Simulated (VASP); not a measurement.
Set up this calculation in VASP 6.6.1, as the native input.

| Quantity | Value |
| --- | --- |
| Task | single point |
| Functional | PBE |
| Potentials or basis | VASP PAW PBE potentials, release 64 (Mn_pv, S) |
| Cutoff | 520 eV |
| k mesh | 8 × 8 × 8 |
| Occupations | gaussian, width 0.05 eV |
| Spin | collinear spin, antiferromagnetic start |
| Starting moments | [4.85, -4.85, 0.0, 0.0] μB |
| Hubbard terms | Mn d U = 3.9 eV |
| Dipole correction | no |
| Further INCAR settings | ALGO = Normal; EDIFF = 1e-06; NBANDS = 31 |

The structure of MnS lies in POSCAR:

```
MnS
1.0
   -2.5864045853     -2.5864045853      5.1944414280
   -5.1944414280     -2.5864045853      2.5864045853
   -2.5864045853     -5.1944414280      2.5864045853
Mn S
2 2
Direct
    0.0000000000      0.0000000000      0.0000000000
    0.5000000000      0.5000000000      0.5000000000
    1.2499999971     -0.7500000029     -0.7500000029
    1.7500000029     -0.2499999971     -0.2499999971
```

The input as run:

INCAR

```
PREC = Accurate ; ENCUT = 520
EDIFF = 1E-6 ; ISMEAR = 0
SIGMA = 0.05 ; LREAL = F
LASPH = T ; NELM = 150
ALGO = Normal ; ISIF = 2
LWAVE = F ; LCHARG = T
ISPIN = 2 ; MAGMOM = 4.85 -4.85 0 0
LORBIT = 11 ; LMAXMIX = 4
LDAU = T ; LDAUTYPE = 2
LDAUL = 2 -1 ; LDAUU = 3.9 0
LDAUJ = 0 0 ; LDAUPRINT = 1
GGA = PE ; LELF = T
LVHAR = T ; NBANDS = 31
```

KPOINTS

```
Automatic mesh
0
Gamma
  8 8 8
```

Potentials or basis: VASP PAW PBE potentials, release 64 (Mn_pv, S).

Launch:

```sh
$ cat potpaw_PBE.64/Mn_pv/POTCAR potpaw_PBE.64/S/POTCAR > POTCAR
$ mpirun -np 1 vasp_std > vasp.out
```

It gave:

| Item | Value |
| --- | --- |
| Pressure | 2.7 GPa |
| Band gap on the k mesh | 2.27 eV |
| Net moment | 0.00 μB per cell |
| Site moments | Mn +4.50, -4.50; S +0.00 μB |
| Valence electrons inside the program's atomic spheres | Mn 11.29; S 3.78 |

Caveat: the antiferromagnetic order is the one typed at the start, and another may lie lower.

Run time: 4.2 min on 1 thread of Intel(R) Xeon(R) 6975P-C (Granite Rapids) (shared host), peak memory 0.53 GiB.
